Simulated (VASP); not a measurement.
Here is a VASP 6.6.1 calculation.

The input INCAR:

```
PREC = Accurate
ENCUT = 520
EDIFF = 1E-7
ISMEAR = 0
SIGMA = 0.15
LREAL = F
LASPH = T
NELM = 60
ALGO = Fast
ISIF = 2
LWAVE = F
LCHARG = F
GGA = PE
NBANDS = 12
```

The input KPOINTS:

```
regular mesh
0
Gamma
  18 18 18
```

Contents of POSCAR:

```
Ti
1.0
    0.0000000000      2.1997685429      2.0558584513
    1.9598498616      0.0000000000      2.0558584513
    1.9598498616      2.1997685429      0.0000000000
Ti
1
Direct
    0.0000000000      0.0000000000      0.0000000000
```

Potentials or basis: VASP PAW PBE potentials, release 64 (Ti_sv).

Run with:

```sh
$ cat potpaw_PBE.64/Ti_sv/POTCAR > POTCAR
$ mpirun -np 1 vasp_std > vasp.out
```

What does it give for the pressure?

-2.3 GPa.

Estimate the band gap on the k mesh.

zero (bands 6 and 7 overlap by 1.24 eV).

Stress tensor (GPa, compression positive):
```
-0.71  0.00  0.00
 0.00 -4.18  0.00
 0.00  0.00 -2.05
```

Caveat: the cell differs from its parent crystal (normal strain along x -0.0467, normal strain along y +0.0700).

The PBE single point behind this took 2.9 min (wall time) on one MPI rank of Intel Xeon Platinum 8488C (Sapphire Rapids). The host was shared with other jobs.
